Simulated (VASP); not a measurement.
# ZrVB4 (P6/mmm) in VASP: notebook

Runs on ZrVB4. Level: PBE. Tasks: single point, relaxation of cell and atoms.

Program: VASP 6.6.1. These are calculated values, not measurements. Logs are shortened: lines on timing, memory, paths and dates and some standing lists are left out, and cuts for length are marked.

### Step 1. The cell of the first run

The structure is hexagonal, space group P6/mmm (No. 191). The conventional cell has a = 3.085 Å, b = 3.085 Å, c = 6.578 Å, α = 90.00°, β = 90.00°, γ = 120.00°. Within 3.3 Å of Zr (site symmetry 6/mmm) lie 12 B at 2.53 Å and 6 Zr at 3.08 Å and 2 V at 3.29 Å. V (site symmetry 6/mmm) has 12 B at 2.33 Å and 6 V at 3.08 Å within 3.1 Å. Within 2.4 Å of B (site symmetry 3m) lie 3 B at 1.78 Å and 3 V at 2.33 Å.

### Step 2. Single point, PBE

The input, INCAR:

```
  ALGO = Normal
  EDIFF = 1E-7
  ENCUT = 520
  GGA = PE
  ISIF = 2
  ISMEAR = 0
  LASPH = T
  LCHARG = F
  LREAL = F
  LWAVE = F
  NBANDS = 28
  NELM = 80
  PREC = Accurate
  SIGMA = 0.1
```

The input, KPOINTS:

```
k-points
0
Gamma
  12 12 6
```

The input, POSCAR:

```
ZrVB4
1.0
    3.0846701990      0.0000000000      0.0000000000
   -1.5423350995      2.6714027546      0.0000000000
    0.0000000000      0.0000000000      6.5784955278
Zr V B
1 1 4
Direct
    0.0000000000      0.0000000000      0.5000000000
    0.0000000000      0.0000000000      0.0000000000
    0.3333333333      0.6666666667      0.7724196008
    0.3333333333      0.6666666667      0.2275803992
    0.6666666667      0.3333333333      0.7724196008
    0.6666666667      0.3333333333      0.2275803992
```

Potentials or basis: VASP PAW PBE potentials, release 64 (Zr_sv, V_sv, B).

The run is started by

```bash
$ cat potpaw_PBE.64/Zr_sv/POTCAR potpaw_PBE.64/V_sv/POTCAR potpaw_PBE.64/B/POTCAR > POTCAR
$ mpirun -np 1 vasp_std > vasp.out
```

OUTCAR:

```text
EDIFF = 1E-7
   ENCUT = 520
   GGA = PE
   ISIF = 2
   ISMEAR = 0
   LASPH = T
   LREAL = F
   NELM = 80
   PREC = Accurate

 ion  position               nearest neighbor table
   1  0.000  0.000  0.500-   3 2.53   4 2.53   5 2.53   6 2.53   3 2.53   4 2.53   5 2.53   6 2.53
                             5 2.53   6 2.53   3 2.53   4 2.53   2 3.29   2 3.29
   2  0.000  0.000  0.000-   3 2.33   4 2.33   5 2.33   6 2.33   3 2.33   4 2.33   5 2.33   6 2.33
                             5 2.33   6 2.33   3 2.33   4 2.33   1 3.29   1 3.29
   3  0.333  0.667  0.772-   5 1.78   5 1.78   5 1.78   2 2.33   2 2.33   2 2.33   1 2.53   1 2.53
                             1 2.53
   4  0.333  0.667  0.228-   6 1.78   6 1.78   6 1.78   2 2.33   2 2.33   2 2.33   1 2.53   1 2.53
                             1 2.53
   5  0.667  0.333  0.772-   3 1.78   3 1.78   3 1.78   2 2.33   2 2.33   2 2.33   1 2.53   1 2.53
                             1 2.53
   6  0.667  0.333  0.228-   4 1.78   4 1.78   4 1.78   2 2.33   2 2.33   2 2.33   1 2.53   1 2.53
                             1 2.53

  LATTYP: Found a hexagonal cell.
 ALAT       =     3.0846701990
 C/A-ratio  =     2.1326414506

  Lattice vectors:

 A1 = (   3.0846701990,   0.0000000000,   0.0000000000)
 A2 = (  -1.5423350995,   2.6714027546,   0.0000000000)
 A3 = (   0.0000000000,   0.0000000000,   6.5784955278)

Analysis of symmetry for initial positions (statically):
=====================================================================
 Subroutine PRICEL returns:
 Original cell was already a primitive cell.

 Routine SETGRP: Setting up the symmetry group for a
 hexagonal supercell.

 Subroutine GETGRP returns: Found 24 space group operations
 (whereof 24 operations were pure point group operations)
 out of a pool of 24 trial point group operations.

The static configuration has the point symmetry D_6h.

Analysis of symmetry for dynamics (positions and initial velocities):
=====================================================================
 Subroutine PRICEL returns:
 Original cell was already a primitive cell.

 Routine SETGRP: Setting up the symmetry group for a
 hexagonal supercell.

 Subroutine GETGRP returns: Found 24 space group operations
 (whereof 24 operations were pure point group operations)
 out of a pool of 24 trial point group operations.

The dynamic configuration has the point symmetry D_6h.

 Subroutine INISYM returns: Found 24 space group operations
 (whereof 24 operations are pure point group operations),
 and found     1 'primitive' translations

[... 109 lines left out ...]
   ISYM   =      2    0-nonsym 1-usesym 2-fastsym
   POTIM  = 0.5000    time-step for ionic-motion
   TEBEG  =    0.0;   TEEND  =   0.0 temperature during run
   PSTRESS=    0.0 pullay stress
   NELECT =      37.0000    total number of electrons
   NUPDOWN=      -1.0000    fix difference up-down
   EMIN   =  10.00;   EMAX   =-10.00  energy-range for DOS
   EFERMI =   0.00;   METHOD = LEGACY
   ISMEAR =     0;   SIGMA  =   0.10  broadening in eV -4-tet -1-fermi 0-gaus
   EFERMI_NEDOS =   21; number of points for ismear=-14 and -15
   IALGO  =     38    algorithm
   IMIX   =      4    mixing-type and parameters
     AMIX     =   0.40;   BMIX     =  1.00
     AMIX_MAG =   1.60;   BMIX_MAG =  1.00
  volume/ion in A,a.u.               =       9.03        60.97
  Fermi-wavevector in a.u.,A,eV,Ry     =   1.441398  2.723847 28.267838  2.077627
  Thomas-Fermi vector in A             =   2.560034
   LORBIT       =      0    0 simple, 1 ext, 2 COOP (PROOUT), +10 PAW based schemes
   GGA     = PE    functional components
   LHFCALC =     F    Hartree Fock is set to
   AEXX    =    0.0000 exact exchange contribution
   IVDW    =     0    specifies the selected vdW correction
   LEPSILON=     F    determine dielectric tensor
   LRPA    =     F    only Hartree local field effects (RPA)
 non-spin polarized calculation
 Gauss-broadening in eV      SIGMA  =   0.10
  energy-cutoff  :      520.00
  volume of cell :       54.21
 maximum number of plane-waves:      1474
 NGX is ok and might be reduce to    24

 number of electron      37.0000002 magnetization

 Free energy of the ion-electron system (eV)
  ---------------------------------------------------
  ext. energy  EPLUGINS =         0.00000000
  ---------------------------------------------------
  free energy    TOTEN  =       -49.36207996 eV

  energy without entropy =      -49.35045257  energy(sigma->0) =      -49.35626626

 E-fermi :  10.9186     XC(G=0): -12.8164

 val. band max:       10.9103272775   @ k =   0.1667   0.0000   0.5000
 cond. band min:      10.9211027608   @ k =   0.1667   0.0000   0.3333
 fundamental gap:      0.0107754833
 Fermi energy:        10.9186240104

 k-point     1 :       0.0000    0.0000    0.0000
  band No.  band energies     occupation
      1     -54.0977      2.00000
      2     -37.8877      2.00000
      3     -28.0199      2.00000
      4     -27.8566      2.00000
      5     -27.8566      2.00000
      6     -16.3421      2.00000
[... 733 lines left out ...]
     27      16.0495      0.00000
     28      17.2495      0.00000

 [... further k-points ...]

------------------------ aborting loop because EDIFF is reached ----------------------------------------

  FORCE on cell =-STRESS in cart. coord.  units (eV):
  Direction    XX          YY          ZZ          XY          YZ          ZX
  --------------------------------------------------------------------------------------
  -------------------------------------------------------------------------------------
  Total        0.0707165      0.0707165      0.0757018      0.0000000      0.0000000      0.0000000
  in kB        2.0900511      2.0900511      2.2373920      0.0000000      0.0000000      0.0000000
  external PRESSURE =       2.1391647 kB  Pullay stress =       0.0000000 kB

 VOLUME and BASIS-vectors are now :
 -----------------------------------------------------------------------------
  energy-cutoff  :      520.00
  volume of cell :       54.21
      direct lattice vectors                 reciprocal lattice vectors
     3.084670199  0.000000000  0.000000000     0.324183765  0.187167584  0.000000000
    -1.542335100  2.671402755  0.000000000     0.000000000  0.374335168  0.000000000
     0.000000000  0.000000000  6.578495528     0.000000000  0.000000000  0.152010440

 POSITION                                       TOTAL-FORCE (eV/Angst)
 -----------------------------------------------------------------------------------
      0.00000      0.00000      3.28925        -0.000000     -0.000000      0.000000
      0.00000      0.00000      0.00000        -0.000000     -0.000000      0.000000
     -0.00000      1.78094      5.08136         0.000000      0.000000     -0.002247
     -0.00000      1.78094      1.49714         0.000000      0.000000      0.002247
      1.54234      0.89047      5.08136         0.000000     -0.000000     -0.002247
      1.54234      0.89047      1.49714         0.000000     -0.000000      0.002247
 -----------------------------------------------------------------------------------
    total drift:                               -0.000000      0.000000      0.000000

  FREE ENERGIE OF THE ION-ELECTRON SYSTEM (eV)
  ---------------------------------------------------
  free  energy   TOTEN  =       -49.3620799573 eV

  energy  without entropy=      -49.3504525652  energy(sigma->0) =      -49.35626626
```

OSZICAR:

```text
N       E                     dE             d eps       ncg     rms          rms(c)
DAV:   1     0.319185659017E+03    0.31919E+03   -0.18115E+04  4256   0.134E+03
DAV:   2    -0.372535079597E+02   -0.35644E+03   -0.34533E+03  4500   0.405E+02
DAV:   3    -0.578518380077E+02   -0.20598E+02   -0.20227E+02  6840   0.893E+01
DAV:   4    -0.587705697967E+02   -0.91873E+00   -0.91593E+00  6004   0.133E+01
DAV:   5    -0.587892152114E+02   -0.18645E-01   -0.18642E-01  6052   0.178E+00    0.369E+01
DAV:   6    -0.566537161610E+02    0.21355E+01   -0.10601E+02  5112   0.575E+01    0.290E+01
DAV:   7    -0.522087989861E+02    0.44449E+01   -0.11790E+02  5828   0.734E+01    0.165E+01
DAV:   8    -0.499143519367E+02    0.22944E+01   -0.10407E+01  5132   0.135E+01    0.879E+00
DAV:   9    -0.493684272163E+02    0.54592E+00   -0.17769E+00  5272   0.865E+00    0.161E+00
DAV:  10    -0.493632621153E+02    0.51651E-02   -0.86774E-02  5172   0.200E+00    0.620E-01
DAV:  11    -0.493625903868E+02    0.67173E-03   -0.11455E-02  5324   0.735E-01    0.377E-01
DAV:  12    -0.493620767208E+02    0.51367E-03   -0.31119E-03  4876   0.430E-01    0.929E-02
DAV:  13    -0.493620834673E+02   -0.67465E-05   -0.28251E-04  5124   0.135E-01    0.202E-02
DAV:  14    -0.493620801374E+02    0.33300E-05   -0.20118E-05  5212   0.337E-02    0.721E-03
DAV:  15    -0.493620799665E+02    0.17088E-06   -0.19626E-06  5960   0.105E-02    0.436E-03
DAV:  16    -0.493620799573E+02    0.91968E-08   -0.70845E-08  2880   0.178E-03
   1 F= -.49362080E+02 E0= -.49356266E+02  d E =-.116274E-01
```

Wall time 68 s (1 thread of AMD EPYC 9R45 (Zen 5), shared host); peak memory 0.22 GiB.

What came out:

```yaml
Free_energy: -49.3621 eV
Pressure: 0.2 GPa
Band_gap_on_the_k_mesh: zero (an odd number of electrons rules out a gap without spin polarisation)
```

Forces on the atoms (eV/Å):
```
Zr   0.000  0.000  0.000
V    0.000  0.000  0.000
B    0.000  0.000 -0.002
B    0.000  0.000  0.002
B    0.000  0.000 -0.002
B    0.000  0.000  0.002
```

Caveat: an odd number of electrons without spin polarisation forces a metal; a magnetic or distorted state may lie lower.

### Step 3. Relaxation of cell and atoms, PBE

The input, INCAR:

```
  ALGO = Normal
  EDIFF = 1E-6
  EDIFFG = -0.005
  ENCUT = 600
  GGA = PE
  IBRION = 2
  ISIF = 3
  ISMEAR = 0
  LASPH = True
  LCHARG = False
  LREAL = False
  LWAVE = False
  NELM = 60
  NSW = 100
  PREC = Accurate
  SIGMA = 0.1
```

KPOINTS is that of step 2.

The input, POSCAR:

```
ZrVB4
1.0
    3.0809897187      0.0000000000      0.0000000000
   -1.5404948594      2.6682153652      0.0000000000
    0.0000000000      0.0000000000      6.5964445881
Zr V B
1 1 4
Direct
    0.0000000000      0.0000000000      0.5000000000
    0.0000000000      0.0000000000      0.0000000000
    0.3333333333      0.6666666667      0.7725499320
    0.3333333333      0.6666666667      0.2274500680
    0.6666666667      0.3333333333      0.7725499320
    0.6666666667      0.3333333333      0.2274500680
```

Potentials or basis: VASP PAW PBE potentials, release 64 (Zr_sv, V_sv, B).

The run is started by

```bash
$ cat potpaw_PBE.64/Zr_sv/POTCAR potpaw_PBE.64/V_sv/POTCAR potpaw_PBE.64/B/POTCAR > POTCAR
$ mpirun -np 1 vasp_std > vasp.out
```

OUTCAR:

```text
EDIFF = 1E-6
   EDIFFG = -0.005
   ENCUT = 600
   GGA = PE
   IBRION = 2
   ISIF = 3
   ISMEAR = 0
   LASPH = True
   LREAL = False
   NELM = 60
   NSW = 100
   PREC = Accurate

 ion  position               nearest neighbor table
   1  0.000  0.000  0.500-   3 2.53   4 2.53   5 2.53   6 2.53   5 2.53   6 2.53   3 2.53   4 2.53
                             5 2.53   6 2.53   3 2.53   4 2.53   2 3.30   2 3.30
   2  0.000  0.000  0.000-   3 2.33   4 2.33   5 2.33   6 2.33   5 2.33   6 2.33   3 2.33   4 2.33
                             5 2.33   6 2.33   3 2.33   4 2.33   1 3.30   1 3.30
   3  0.333  0.667  0.773-   5 1.78   5 1.78   5 1.78   2 2.33   2 2.33   2 2.33   1 2.53   1 2.53
                             1 2.53
   4  0.333  0.667  0.227-   6 1.78   6 1.78   6 1.78   2 2.33   2 2.33   2 2.33   1 2.53   1 2.53
                             1 2.53
   5  0.667  0.333  0.773-   3 1.78   3 1.78   3 1.78   2 2.33   2 2.33   2 2.33   1 2.53   1 2.53
                             1 2.53
   6  0.667  0.333  0.227-   4 1.78   4 1.78   4 1.78   2 2.33   2 2.33   2 2.33   1 2.53   1 2.53
                             1 2.53

[... 527 lines left out ...]
 cond. band min:      10.9104529724   @ k =   0.1667  -0.0000   0.3333
 fundamental gap:      0.0107633043
 Fermi energy:        10.9076336975

 k-point     1 :       0.0000    0.0000    0.0000
  band No.  band energies     occupation
      1     -54.1095      2.00000
      2     -37.9012      2.00000
      3     -28.0314      2.00000
      4     -27.8684      2.00000
      5     -27.8684      2.00000
      6     -16.3544      2.00000
[... 589 lines left out ...]
     21      11.9111      0.00000
     22      13.0730      0.00000

 [... further k-points ...]

------------------------ aborting loop because EDIFF is reached ----------------------------------------

  FORCE on cell =-STRESS in cart. coord.  units (eV):
  Direction    XX          YY          ZZ          XY          YZ          ZX
  --------------------------------------------------------------------------------------
  -------------------------------------------------------------------------------------
  Total        0.0012374      0.0012374      0.0001488     -0.0000000     -0.0000000      0.0000000
  in kB        0.0365396      0.0365396      0.0043951     -0.0000000     -0.0000000      0.0000000
  external PRESSURE =       0.0258248 kB  Pullay stress =       0.0000000 kB
[... 21 lines left out ...]
  FREE ENERGIE OF THE ION-ELECTRON SYSTEM (eV)
  ---------------------------------------------------
  free  energy   TOTEN  =       -49.3657840868 eV

  energy  without entropy=      -49.3541313501  energy(sigma->0) =      -49.35995772

 reached required accuracy - stopping structural energy minimisation
```

OSZICAR:

```text
N       E                     dE             d eps       ncg     rms          rms(c)
DAV:   1     0.377260427318E+03    0.37726E+03   -0.20442E+04  3344   0.190E+03
DAV:   2    -0.218892831049E+02   -0.39915E+03   -0.39380E+03  3524   0.519E+02
DAV:   3    -0.574801232811E+02   -0.35591E+02   -0.35113E+02  5628   0.127E+02
[... 63 lines left out ...]
       N       E                     dE             d eps       ncg     rms          rms(c)
DAV:   1    -0.493657844729E+02   -0.43541E-05   -0.22284E-04  3344   0.975E-02    0.102E-02
DAV:   2    -0.493657854479E+02   -0.97496E-06   -0.22339E-05  3820   0.326E-02    0.141E-02
DAV:   3    -0.493657841141E+02    0.13338E-05   -0.96173E-06  3344   0.204E-02    0.502E-03
DAV:   4    -0.493657840868E+02    0.27235E-07   -0.68636E-07  1774   0.564E-03
   9 F= -.49365784E+02 E0= -.49359958E+02  d E =-.408177E-05
```

CONTCAR:

```text
ZrVB4
   1.00000000000000
     3.0854089157270490   -0.0000000000000827   -0.0000000000000000
    -1.5427044579136679    2.6720425020898246    0.0000000000000000
    -0.0000000000000000   -0.0000000000000000    6.5809157498120552
  Zr              V               B
     1     1     4
Direct
     0.0000000000000000    1.0000000000000000    0.5000000000000000
     0.0000000000000000    1.0000000000000000    0.0000000000000000
     0.3333333332999970    0.6666666667000030    0.7724102138328175
     0.3333333332999970    0.6666666667000030    0.2275897861671823
     0.6666666667000030    0.3333333332999970    0.7724102138328175
     0.6666666667000030    0.3333333332999970    0.2275897861671823

  0.00000000E+00  0.00000000E+00  0.00000000E+00
  0.00000000E+00  0.00000000E+00  0.00000000E+00
  0.00000000E+00  0.00000000E+00  0.00000000E+00
  0.00000000E+00  0.00000000E+00  0.00000000E+00
  0.00000000E+00  0.00000000E+00  0.00000000E+00
  0.00000000E+00  0.00000000E+00  0.00000000E+00
```

It took 4.7 min on 1 thread of AMD EPYC 9R45 (Zen 5), shared host; peak memory 0.26 GiB.

What came out:

```yaml
Free_energy: -49.3658 eV
Relaxed_volume: 9.04 Å³/atom
Relaxed_cell: a = 3.085 Å, b = 3.085 Å, c = 6.581 Å, α = 90.00°, β = 90.00°, γ = 120.00°
Space_group_after_relaxing_to_0.1_Å: P6/mmm (No. 191)
Energy_gained_by_relaxing: 0.1 meV/atom
Ionic_steps: 9
Pressure_after_relaxing: 0.0 GPa
Band_gap_on_the_k_mesh: zero (an odd number of electrons rules out a gap without spin polarisation)
```

Forces on the atoms (eV/Å):
```
Zr   0.000  0.000  0.000
V    0.000  0.000  0.000
B    0.000  0.000 -0.003
B    0.000  0.000  0.003
B    0.000  0.000 -0.003
B    0.000  0.000  0.003
```

The path:
```tsv
step	energy change (eV)	largest force (eV/Å)	pressure (GPa)	volume (Å³)
1	0.0000	0.0093	0.26	54.23
2	-0.0005	0.0090	-0.42	54.34
3	-0.0005	0.0089	-0.29	54.32
4	-0.0006	0.0038	0.15	54.22
5	-0.0006	0.0055	0.04	54.25
6	-0.0006	0.0056	0.00	54.26
7	-0.0006	0.0058	-0.03	54.26
8	-0.0006	0.0055	0.00	54.25
9	-0.0006	0.0028	0.00	54.26
```

Final structure:
```
Zr V B
1.0
     3.08541    0.00000    0.00000
    -1.54270    2.67204    0.00000
     0.00000    0.00000    6.58092
Zr V B
1 1 4
Cartesian
  -1.5427 2.6720 3.2905
  -1.5427 2.6720 0.0000
  0.0000 1.7814 5.0832
  0.0000 1.7814 1.4977
  1.5427 0.8907 5.0832
  1.5427 0.8907 1.4977
```

Levels at points of the mesh, in eV from the Fermi level:
```csv
k point,band 16,band 17,band 18,band 19,band 20,band 21
"(0.00, 0.00, 0.00)",-1.23,-1.23,-1.20,-1.20,-0.15,-0.15
"(0.50, 0.00, 0.00)",-3.78,-3.19,-3.18,0.74,0.81,1.22
"(0.00, 0.00, 0.50)",-2.24,-0.97,-0.97,-0.49,-0.16,1.26
"(0.50, 0.00, 0.50)",-3.48,-3.47,-2.72,0.43,0.81,1.78
```

Caveat: an odd number of electrons without spin polarisation forces a metal; a magnetic or distorted state may lie lower.

(Part 1 of 2 ends here.)
